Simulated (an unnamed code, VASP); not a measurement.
## Two plane-wave programs on Ga3P

```
Ga P
1.0
     4.18850    0.00000    0.00000
     0.00000    4.18850    0.00000
     0.00000    0.00000    4.18850
Ga P
3 1
Cartesian
  0.0000 2.0942 2.0942
  2.0942 0.0000 2.0942
  2.0942 2.0942 0.0000
  0.0000 0.0000 0.0000
```

Alike in both runs: functional PBE; k mesh 12 × 12 × 12; occupations gaussian, width 0.1 eV; no spin polarisation.

The unnamed code relaxed the structure, and its values are those at the end. VASP's run is a single point on that final structure, the one shown.

|  | VASP | unnamed code |
| --- | --- | --- |
| version | VASP 6.6.1 | unnamed code |
| potentials or method | VASP PAW PBE potentials, release 64 (Ga_d, P) | scalar-relativistic, plane waves, PAW |
| plane-wave cutoff (eV) | 520 | 420 |
| valence electrons in the cell | 44 | 44 |

|  | VASP | unnamed code | unnamed code less VASP |
| --- | --- | --- | --- |
| gap on the k mesh at the Fermi level (eV) | none | none | - |
| pressure (GPa) | 0.0 | 0.0 | -0.03 |

A gap of «none» marks a metal or a gap that the smearing closes.

Run times:

|  | unnamed code | VASP |
| --- | --- | --- |
| wall time | 65 s | not given |
| run on | 1 thread | 1 core |
| processor | Intel Xeon Platinum 8259CL (Skylake/Cascade Lake) | Intel Xeon 6975P-C (Granite Rapids) |
| launch command | `dft run input.yaml --threads 1 --pin off --max-ram 2560MiB --backend cpu --events-out ev --progress --plain --runs-dir out` | `mpirun -np 1 vasp_std > vasp.out` |

Each run was timed once on a host shared with other jobs, which can slow it. The unnamed code's time covers its whole relaxation, of 5 steps. The unnamed code was a development build. These times show the scale of the cost.
